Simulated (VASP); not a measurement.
Here is a VASP 6.6.1 calculation.

The input POSCAR:

```
BaTiO3
1.0
    4.3134871900      0.0000000000      0.0000000000
    0.0000000000      4.3134871900      0.0000000000
    0.0000000000      0.0000000000      3.6745755312
Ba Ti O
1 1 3
Direct
    0.0000000000      0.0000000000      0.0000000000
    0.5000000000      0.5000000000      0.5000000000
    0.5000000000      0.5000000000      0.0000000000
    0.5000000000      0.0000000000      0.5000000000
    0.0000000000      0.5000000000      0.5000000000
```

Contents of INCAR.step1:

```
PREC = Accurate
ENCUT = 520
ISMEAR = 0
SIGMA = 0.05
LREAL = False
LASPH = True
NELM = 100
NBANDS = 28
GGA = PE
ALGO = Normal
EDIFF = 1E-4
LWAVE = True
LCHARG = False
```

Contents of INCAR.step2:

```
PREC = Accurate
ENCUT = 520
EDIFF = 1E-6
ISMEAR = 0
SIGMA = 0.05
LREAL = False
LASPH = True
NELM = 100
ALGO = Normal
ISIF = 2
LWAVE = False
LCHARG = False
METAGGA = R2SCAN
LMIXTAU = True
NBANDS = 28
ISTART = 1
```

KPOINTS

```
Automatic mesh
0
Gamma
  8 8 8
```

Potentials or basis: VASP PAW PBE potentials, release 64 (Ba_sv, Ti_sv, O).

Launch:

```sh
$ cat potpaw_PBE.64/Ba_sv/POTCAR potpaw_PBE.64/Ti_sv/POTCAR potpaw_PBE.64/O/POTCAR > POTCAR
$ cp INCAR.step1 INCAR
$ mpirun -np 1 vasp_std > vasp.out
$ cp INCAR.step2 INCAR
$ mpirun -np 1 vasp_std > vasp.out
```

Problem. What does it give for the pressure?

Solution. -3.8 GPa.

Problem. What does it give for the band gap on the k mesh?

Solution. 1.73 eV (least direct gap 1.90 eV).

Stress tensor (GPa, compression positive):
```
-14.99   0.00   0.00
  0.00 -14.99   0.00
  0.00   0.00  18.61
```

Caveat: the cell differs from its parent crystal (strain +0.080 along x and y, -0.080 along z); the stress differs along the axes, from -15 to 19 GPa; the PAW data sets were made with another functional, which shifts forces and pressure a little; spin-orbit coupling is left out, which moves the levels of the heavy elements. A k mesh can miss the band edges.

Timing: the r2SCAN single point behind this (5 atoms in its input) needed 9.5 min on one MPI rank of Intel Xeon 8259CL. The host was shared with other jobs, which can slow a run.
